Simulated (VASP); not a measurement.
# AlCo (CsCl type) (Pm-3m) in VASP: notebook, part 2 of 2

VASP 6.6.1. Earlier steps stand in the parts before.

**3. Relaxation of cell and atoms, PBE, target pressure 25 GPa, at which the enthalpy is minimised**

This run uses another cell than the first one, of 11.20 Å³/atom.

INCAR

```
SYSTEM = AlCo
  PREC = Accurate
  ENCUT = 600
  EDIFF = 1E-6
  ISMEAR = -1
  SIGMA = 0.08
  LREAL = .False.
  LASPH = .True.
  NELM = 60
  ALGO = Normal
  ISIF = 3
  LWAVE = .False.
  LCHARG = .False.
  GGA = PE
  IBRION = 2
  NSW = 60
  EDIFFG = -0.005
  PSTRESS = 250.0
```

KPOINTS

```
Automatic mesh
0
Gamma
  14 14 14
  0 0 0
```

POSCAR

```
AlCo
1.0
    2.8187006697      0.0000000000      0.0000000000
    0.0000000000      2.8187006697      0.0000000000
    0.0000000000      0.0000000000      2.8187006697
Co Al
1 1
Direct
    0.0000000000      0.0000000000      0.0000000000
    0.5000000000      0.5000000000      0.5000000000
```

Potentials or basis: VASP PAW PBE potentials, release 64 (Co, Al).

Started as:

```bash
cat potpaw_PBE.64/Co/POTCAR potpaw_PBE.64/Al/POTCAR > POTCAR
mpirun -np 1 vasp_std > vasp.out
```

OUTCAR:

```text
SYSTEM = AlCo
   PREC = Accurate
   ENCUT = 600
   EDIFF = 1E-6
   ISMEAR = -1
   LREAL = .False.
   LASPH = .True.
   NELM = 60
   ISIF = 3
   GGA = PE
   IBRION = 2
   NSW = 60
   EDIFFG = -0.005
   PSTRESS = 250.0

 ion  position               nearest neighbor table
   1  0.000  0.000  0.000-   2 2.44   2 2.44   2 2.44   2 2.44   2 2.44   2 2.44   2 2.44   2 2.44

   2  0.500  0.500  0.500-   1 2.44   1 2.44   1 2.44   1 2.44   1 2.44   1 2.44   1 2.44   1 2.44

  LATTYP: Found a simple cubic cell.
 ALAT       =     2.8187006697

  Lattice vectors:

 A1 = (   2.8187006697,   0.0000000000,   0.0000000000)
 A2 = (   0.0000000000,   2.8187006697,   0.0000000000)
 A3 = (   0.0000000000,   0.0000000000,   2.8187006697)

Analysis of symmetry for initial positions (statically):
=====================================================================
 Subroutine PRICEL returns:
 Original cell was already a primitive cell.

 Routine SETGRP: Setting up the symmetry group for a
 simple cubic supercell.

 Subroutine GETGRP returns: Found 48 space group operations
 (whereof 48 operations were pure point group operations)
 out of a pool of 48 trial point group operations.

The static configuration has the point symmetry O_h .

Analysis of symmetry for dynamics (positions and initial velocities):
=====================================================================
 Subroutine PRICEL returns:
 Original cell was already a primitive cell.

 Routine SETGRP: Setting up the symmetry group for a
 simple cubic supercell.

 Subroutine GETGRP returns: Found 48 space group operations
 (whereof 48 operations were pure point group operations)
 out of a pool of 48 trial point group operations.

The dynamic configuration has the point symmetry O_h .

 Subroutine INISYM returns: Found 48 space group operations
 (whereof 48 operations are pure point group operations),
 and found     1 'primitive' translations

[... 129 lines left out ...]
 maximum number of plane-waves:       768
 NGX is ok and might be reduce to    24

--------------------------------------- Ionic step        1  -------------------------------------------

 number of electron      11.9999996 magnetization

 Free energy of the ion-electron system (eV)
  ---------------------------------------------------
  ext. energy  EPLUGINS =         0.00000000
  ---------------------------------------------------
  free energy    TOTEN  =       -11.98123639 eV

  energy without entropy =      -11.96430342  energy(sigma->0) =      -11.97276990

------------------------ aborting loop because EDIFF is reached ----------------------------------------

  FORCE on cell =-STRESS in cart. coord.  units (eV):
  Direction    XX          YY          ZZ          XY          YZ          ZX
  --------------------------------------------------------------------------------------
  -------------------------------------------------------------------------------------
  Total        0.9553269      0.9553269      0.9553269      0.0000000      0.0000000     -0.0000000
  in kB       68.3464138     68.3464138     68.3464138      0.0000000      0.0000000     -0.0000000
  external PRESSURE =    -181.6535862 kB  Pullay stress =     250.0000000 kB
[... 101 lines left out ...]
--------------------------------------- Ionic step        4  -------------------------------------------

 number of electron      12.0000002 magnetization

 Free energy of the ion-electron system (eV)
  ---------------------------------------------------
  ext. energy  EPLUGINS =         0.00000000
  ---------------------------------------------------
  free energy    TOTEN  =       -11.82694261 eV

  energy without entropy =      -11.81235475  energy(sigma->0) =      -11.81964868

 E-fermi :  12.0917     XC(G=0): -12.8023

 val. band max:       12.0827158424   @ k =   0.4286   0.4286   0.0714
 cond. band min:      12.0946613696   @ k =   0.5000   0.3571   0.0000
 fundamental gap:      0.0119455273
 Fermi energy:        12.0917207197

 k-point     1 :       0.0000    0.0000    0.0000
  band No.  band energies     occupation
      1       0.2722      2.00000
      2       8.6166      2.00000
      3       8.6166      2.00000
      4      11.1206      1.99999
      5      11.1206      1.99999
      6      11.1206      1.99999
      7      18.6424      0.00000
      8      18.6424      0.00000
      9      18.6424      0.00000
     10      21.2936      0.00000
[... 287 lines left out ...]
 k-point    24 :       0.3571    0.2143    0.0000
  band No.  band energies     occupation
      1       3.5932      2.00000
      2       7.6125      2.00000
      3       9.1808      2.00000
      4       9.9650      2.00000
      5      10.3564      2.00000
      6      10.8350      2.00000
      7      12.8997      0.00008
      8      17.0681      0.00000
      9      21.0093      0.00000
     10      22.7825      0.00000

 [... further k-points ...]

------------------------ aborting loop because EDIFF is reached ----------------------------------------

  FORCE on cell =-STRESS in cart. coord.  units (eV):
  Direction    XX          YY          ZZ          XY          YZ          ZX
  --------------------------------------------------------------------------------------
  -------------------------------------------------------------------------------------
  Total        3.2350333      3.2350333      3.2350333     -0.0000000     -0.0000000     -0.0000000
  in kB      249.4961894    249.4961894    249.4961894     -0.0000000     -0.0000000     -0.0000000
  external PRESSURE =      -0.5038106 kB  Pullay stress =     250.0000000 kB
[... 21 lines left out ...]
  energy  without entropy=      -11.8123547466  energy(sigma->0) =      -11.81964868

  enthalpy is  TOTEN    =        -8.5853767819 eV   P V=        3.2415658297

 reached required accuracy - stopping structural energy minimisation
```

CONTCAR:

```text
AlCo
   1.00000000000000
     2.7490025316412199    0.0000000000000000   -0.0000000000000000
     0.0000000000000000    2.7490025316412199   -0.0000000000000000
     0.0000000000000000    0.0000000000000000    2.7490025316412199
  Co              Al
     1     1
Direct
     0.0000000000000000    0.0000000000000000    0.0000000000000000
     0.5000000000000000    0.5000000000000000    0.5000000000000000

  0.00000000E+00  0.00000000E+00  0.00000000E+00
  0.00000000E+00  0.00000000E+00  0.00000000E+00
```

It took 30 s on 1 thread of Intel Xeon 6975P-C (Granite Rapids), shared host; peak memory 0.17 GiB.

Results:

```yaml
Free_energy: -11.8269 eV
Relaxed_volume: 10.39 Å³/atom
Relaxed_cell: a = 2.749 Å, b = 2.749 Å, c = 2.749 Å, α = 90.00°, β = 90.00°, γ = 90.00°
Space_group_after_relaxing_to_0.1_Å: Pm-3m (No. 221)
Energy_change_on_relaxing_the_run_minimises_the_enthalpy: +77.1 meV/atom
Ionic_steps: 4
Pressure_after_relaxing: 24.9 GPa
Band_gap_on_the_k_mesh: zero (bands 6 and 7 overlap by 2.66 eV)
```

Step by step:
```
step  energy change (eV)  largest force (eV/Å)  pressure (GPa)  volume (Å³)
   1              0.0000                0.0000            6.83        22.39
   2              0.7591                0.0000           64.92        18.53
   3              0.1480                0.0000           24.38        20.82
   4              0.1543                0.0000           24.95        20.77
```

Final structure:
```
Co Al
1.0
     2.74900    0.00000    0.00000
     0.00000    2.74900    0.00000
     0.00000    0.00000    2.74900
Co Al
1 1
Direct
  0.00000 0.00000 0.00000
  0.50000 0.50000 0.50000
```

Levels at points of the mesh, in eV from the Fermi level:
| k point | band 4 | band 5 | band 6 | band 7 | band 8 | band 9 |
| --- | --- | --- | --- | --- | --- | --- |
| (0.00, 0.00, 0.00) | -0.97 | -0.97 | -0.97 | 6.55 | 6.55 | 6.55 |
| (0.50, 0.00, 0.00) | -1.97 | -1.97 | -0.84 | 0.25 | 8.53 | 11.25 |
| (0.50, 0.50, 0.00) | -2.89 | -1.76 | -1.76 | -0.26 | 2.78 | 4.13 |
| (0.50, 0.50, 0.50) | -0.22 | -0.22 | 2.40 | 2.40 | 2.40 | 5.18 |

Caveat: the cell is relaxed towards a set pressure, so the run minimises the enthalpy, not the energy; the run has no spin polarisation.
